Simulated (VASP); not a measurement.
# MgO (P1) in VASP: single point with PBE

Aim: the single point of MgO with PBE.

Program: VASP 6.6.1. These are calculated values, not measurements. Logs are shortened: lines on timing, memory, paths and dates and some standing lists are left out, and cuts for length are marked.

## 1. The cell of the first run

The typed cell holds 32 atoms: a = 7.367 Å, b = 7.367 Å, c = 7.367 Å, α = 109.47°, β = 109.47°, γ = 109.47°.

## 2. Single point, PBE

Contents of INCAR:

```
SYSTEM = MgO
PREC = Accurate ; ENCUT = 600
EDIFF = 1E-6 ; ISMEAR = 0
SIGMA = 0.02 ; LREAL = Auto
LASPH = .True. ; NELM = 120
ALGO = Normal ; ISIF = 2
LWAVE = .False. ; LCHARG = .False.
GGA = PE ; NBANDS = 86
GGA_COMPAT = .False.
```

Contents of KPOINTS:

```
Automatic mesh
0
Gamma
  2 2 2
  0.5 0.5 0.5
```

Contents of POSCAR:

```
MgO
1.0
   -4.2535896552     -4.2535896552      4.2535896552
    4.2535896552      4.2535896552      4.2535896552
   -4.2535896552      4.2535896552     -4.2535896552
Mg O
16 16
Direct
    0.7483095706      0.4978788282      0.7488441261
   -0.0013907190      0.4978916053      0.4989522980
    0.7485979520      0.7478699065      0.4989654679
    0.2484801548      0.4979225843      0.2489388541
   -0.0016185797      0.7478888890      0.2489583354
    0.7483911338     -0.0022132566      0.2487355540
    0.4983236131      0.4979567981     -0.0010991962
    0.2482217022      0.7477522721     -0.0012716339
   -0.0013623259     -0.0019546573     -0.0009374355
    0.7484969000      0.2480101332     -0.0012055207
    0.4986566982      0.7481641034      0.7489084468
    0.2486071458     -0.0020477082      0.7489519774
   -0.0016981711      0.2477414365      0.7487446426
    0.4983842092     -0.0021688553      0.4986046110
    0.2484876276      0.2479487795      0.4989510112
    0.4985598502      0.2479573907      0.2488594565
   -0.0019071069      0.4975935004     -0.0012275716
    0.2481978177      0.4978353272      0.7488213001
   -0.0017859219      0.7477697417      0.7488579537
    0.4982148120      0.4977488620      0.4989471935
    0.2480667857      0.7477294916      0.4987217692
   -0.0018319393     -0.0021518313      0.4988645218
    0.7481921455      0.4978170113      0.2489879493
    0.4980815725      0.7476721199      0.2487850604
    0.2481604726     -0.0022580369      0.2487981118
   -0.0017869036      0.2477863295      0.2488763936
    0.7482236094      0.7477730620     -0.0010491337
    0.4982202766     -0.0022250153     -0.0011812261
    0.2481807627      0.2477271635     -0.0011413135
    0.7480506785     -0.0024029004      0.7488063635
    0.4981673137      0.2477608370      0.7489138241
    0.7481179386      0.2476934632      0.4988491092
```

Potentials or basis: VASP PAW PBE potentials, release 64 (Mg, O).

On the command line:

```
$ cat potpaw_PBE.64/Mg/POTCAR potpaw_PBE.64/O/POTCAR > POTCAR
$ mpirun -np 1 vasp_std > vasp.out
```

OUTCAR:

```text
SYSTEM = MgO
   PREC = Accurate
   ENCUT = 600
   EDIFF = 1E-6
   ISMEAR = 0
   LREAL = Auto
   LASPH = .True.
   NELM = 120
   ISIF = 2
   GGA = PE

 ion  position               nearest neighbor table
   1  0.748  0.498  0.749-  19 2.13  20 2.13  32 2.13  17 2.13  27 2.13  31 2.13  10 3.01  15 3.01
                             3 3.01   8 3.01  11 3.01  16 3.01   7 3.01  14 3.01   5 3.01  13 3.01
   2  0.999  0.498  0.499-  18 2.12  21 2.12  26 2.13  19 2.13  23 2.13  32 2.13   8 3.01  15 3.01
                             4 3.01  13 3.01   3 3.01   5 3.01  11 3.01  16 3.01  12 3.01   6 3.01
   3  0.749  0.748  0.499-  19 2.13  23 2.13  22 2.13  30 2.13  20 2.13  24 2.13   5 3.01   1 3.01
                            13 3.01  11 3.01  16 3.01   2 3.01  12 3.01   7 3.01   9 3.01   4 3.01
   4  0.248  0.498  0.249-  24 2.12  20 2.13  29 2.13  21 2.13  17 2.13  26 2.13   9 3.01   7 3.01
                             2 3.01  14 3.01  11 3.01  10 3.01  15 3.01   8 3.01  16 3.01   5 3.01
   5  0.998  0.748  0.249-  21 2.13  25 2.13  27 2.13  22 2.13  17 2.13  23 2.13   3 3.01  10 3.01
                             6 3.01   2 3.01  12 3.01  14 3.01   9 3.01   7 3.01  15 3.01   4 3.01
   6  0.748  0.998  0.249-  27 2.13  26 2.13  22 2.13  28 2.13  32 2.13  24 2.13  11 3.01   7 3.01
                            14 3.01   5 3.01   9 3.01  16 3.01  13 3.01  15 3.01   2 3.01   3 3.01
   7  0.498  0.498  0.999-  27 2.13  24 2.13  31 2.13  18 2.13  23 2.13  29 2.13   6 3.01   4 3.01
                             8 3.01  15 3.01  16 3.01  12 3.01  13 3.01   1 3.01   5 3.01   3 3.01
   8  0.248  0.748  0.999-  18 2.13  19 2.13  28 2.13  24 2.13  25 2.13  17 2.13   2 3.01  14 3.01
                             9 3.01   7 3.01   1 3.01  12 3.01  13 3.01   4 3.01   5 3.01   6 3.01
   9  0.999  0.998  0.999-  29 2.12  25 2.12  26 2.13  19 2.13  30 2.13  27 2.13   4 3.01   8 3.01
[... 17 lines left out ...]
  19  0.998  0.748  0.749-   3 2.13   1 2.13   8 2.13   9 2.13   2 2.13  12 2.13
  20  0.498  0.498  0.499-  15 2.12   1 2.13   4 2.13  11 2.13  16 2.13   3 2.13
  21  0.248  0.748  0.499-   2 2.12   5 2.13  12 2.13   4 2.13  11 2.13  14 2.13
  22  0.998  0.998  0.499-  13 2.13   3 2.13   6 2.13   5 2.13  15 2.13  12 2.13
[... 8 lines left out ...]
  31  0.498  0.248  0.749-  12 2.12  15 2.13  10 2.13   7 2.13   1 2.13  14 2.13
  32  0.748  0.248  0.499-  14 2.12  16 2.13   1 2.13  13 2.13   6 2.13   2 2.13

  LATTYP: Found a body centered cubic cell.
 ALAT       =     8.5071793104

  Lattice vectors:

 A1 = (  -4.2535896552,  -4.2535896552,   4.2535896552)
 A2 = (   4.2535896552,   4.2535896552,   4.2535896552)
 A3 = (  -4.2535896552,   4.2535896552,  -4.2535896552)

Analysis of symmetry for initial positions (statically):
=====================================================================
 Subroutine PRICEL returns:
 Original cell was already a primitive cell.

 Routine SETGRP: Setting up the symmetry group for a
 body centered cubic supercell.

 Subroutine GETGRP returns: Found  1 space group operations
 (whereof  1 operations were pure point group operations)
 out of a pool of 48 trial point group operations.

The static configuration has the point symmetry C_1 .
[... 169 lines left out ...]
   IALGO  =     38    algorithm
   IMIX   =      4    mixing-type and parameters
     AMIX     =   0.40;   BMIX     =  1.00
     AMIX_MAG =   1.60;   BMIX_MAG =  1.00
  volume/ion in A,a.u.               =       9.62        64.92
  Fermi-wavevector in a.u.,A,eV,Ry     =   1.221901  2.309057 20.314059  1.493041
  Thomas-Fermi vector in A             =   2.357067
   LORBIT       =      0    0 simple, 1 ext, 2 COOP (PROOUT), +10 PAW based schemes
   GGA     = PE    functional components
   LHFCALC =     F    Hartree Fock is set to
   AEXX    =    0.0000 exact exchange contribution
   IVDW    =     0    specifies the selected vdW correction
   LEPSILON=     F    determine dielectric tensor
   LRPA    =     F    only Hartree local field effects (RPA)
 non-spin polarized calculation
 Gauss-broadening in eV      SIGMA  =   0.02
  energy-cutoff  :      600.00
  volume of cell :      307.84
 maximum number of plane-waves:     10240
 NGX is ok and might be reduce to    60

 number of electron     128.0000028 magnetization

 Free energy of the ion-electron system (eV)
  ---------------------------------------------------
  ext. energy  EPLUGINS =         0.00000000
  ---------------------------------------------------
  free energy    TOTEN  =      -190.64018396 eV

  energy without entropy =     -190.64018396  energy(sigma->0) =     -190.64018396

 E-fermi :   2.8931     XC(G=0): -10.9398

 val. band max:        2.7430111054   @ k =  -0.2500   0.2500   0.2500
 cond. band min:       8.6261225953   @ k =   0.2500   0.2500  -0.2500
 fundamental gap:      5.8831114899
 Fermi energy:         2.8931369883

 k-point     1 :       0.2500    0.2500    0.2500
  band No.  band energies     occupation
      1     -13.5918      2.00000
      2     -13.5916      2.00000
      3     -13.5914      2.00000
      4     -13.5913      2.00000
      5     -12.8230      2.00000
      6     -12.8229      2.00000
[... 305 lines left out ...]
     75      12.5575      0.00000
     76      12.8826      0.00000
 [bands above 76 left out]

------------------------ aborting loop because EDIFF is reached ----------------------------------------

  FORCE on cell =-STRESS in cart. coord.  units (eV):
  Direction    XX          YY          ZZ          XY          YZ          ZX
  --------------------------------------------------------------------------------------
  -------------------------------------------------------------------------------------
  Total       -1.7805655     -1.7874485     -1.7588185      0.0016801     -0.0095221      0.0011566
  in kB       -9.2670556     -9.3028784     -9.1538724      0.0087440     -0.0495582      0.0060195
  external PRESSURE =      -9.2412688 kB  Pullay stress =       0.0000000 kB

 VOLUME and BASIS-vectors are now :
 -----------------------------------------------------------------------------
  energy-cutoff  :      600.00
  volume of cell :      307.84
      direct lattice vectors                 reciprocal lattice vectors
    -4.253589655 -4.253589655  4.253589655    -0.117547775  0.000000000  0.117547775
     4.253589655  4.253589655  4.253589655     0.000000000  0.117547775  0.117547775
    -4.253589655  4.253589655 -4.253589655    -0.117547775  0.117547775  0.000000000

 POSITION                                       TOTAL-FORCE (eV/Angst)
 -----------------------------------------------------------------------------------
     -4.25051      2.12005      2.11550        -0.002079      0.000413     -0.006588
     -4.25219     -0.00751      4.24316         0.009863      0.003245     -0.012036
     -2.12549      2.11930      4.24297         0.009094      0.004853     -0.010759
      0.00214      2.11991      2.11601         0.004775     -0.000541     -0.009452
     -2.12446     -0.00653      6.36895         0.004233     -0.002000     -0.005428
      0.00281      2.11885      6.36951         0.002817      0.007756     -0.007156
[... 24 lines left out ...]
     -4.25070      2.12045     -0.01270         0.000060     -0.003666      0.011280
     -4.25050     -0.00670      2.11387        -0.002395     -0.003979      0.012332
 -----------------------------------------------------------------------------------
    total drift:                                0.019142     -0.060068     -0.077639

  FREE ENERGIE OF THE ION-ELECTRON SYSTEM (eV)
  ---------------------------------------------------
  free  energy   TOTEN  =      -190.6401839587 eV

  energy  without entropy=     -190.6401839587  energy(sigma->0) =     -190.64018396
```

It took 4.1 min on 1 thread of Oxide Virtual Turin-like, shared host; peak memory 0.47 GiB.

Results:

- Free energy: -190.6402 eV
- Pressure: -0.9 GPa
- Largest force: 0.022 eV/Å
- Band gap on the k mesh: 5.88 eV

Forces in eV/Å, atoms in the order of the input:
```
Mg  -0.002  0.000 -0.007
Mg   0.010  0.003 -0.012
Mg   0.009  0.005 -0.011
Mg   0.005 -0.001 -0.009
Mg   0.004 -0.002 -0.005
Mg   0.003  0.008 -0.007
Mg   0.000 -0.002 -0.007
Mg  -0.002  0.002 -0.003
Mg   0.008 -0.003 -0.013
Mg  -0.002  0.003 -0.016
Mg   0.002 -0.001 -0.022
Mg   0.008  0.002 -0.011
Mg   0.000  0.005 -0.006
Mg  -0.002  0.008 -0.014
Mg   0.004  0.001 -0.009
Mg   0.002  0.003 -0.013
O    0.000  0.003  0.013
O   -0.005 -0.002  0.004
O   -0.004 -0.001  0.007
O    0.001 -0.003  0.012
O   -0.009  0.000  0.012
O   -0.007 -0.005  0.005
O   -0.001 -0.007  0.011
O   -0.004 -0.001  0.012
O   -0.005 -0.001  0.008
O   -0.002 -0.003  0.008
O    0.000 -0.004  0.010
O   -0.003  0.000  0.007
O   -0.001  0.000  0.010
O   -0.004 -0.001  0.020
O    0.000 -0.004  0.011
O   -0.002 -0.004  0.012
```

Caveat: a shifted mesh leaves out Γ, where band edges can lie. A k mesh can miss the band edges.
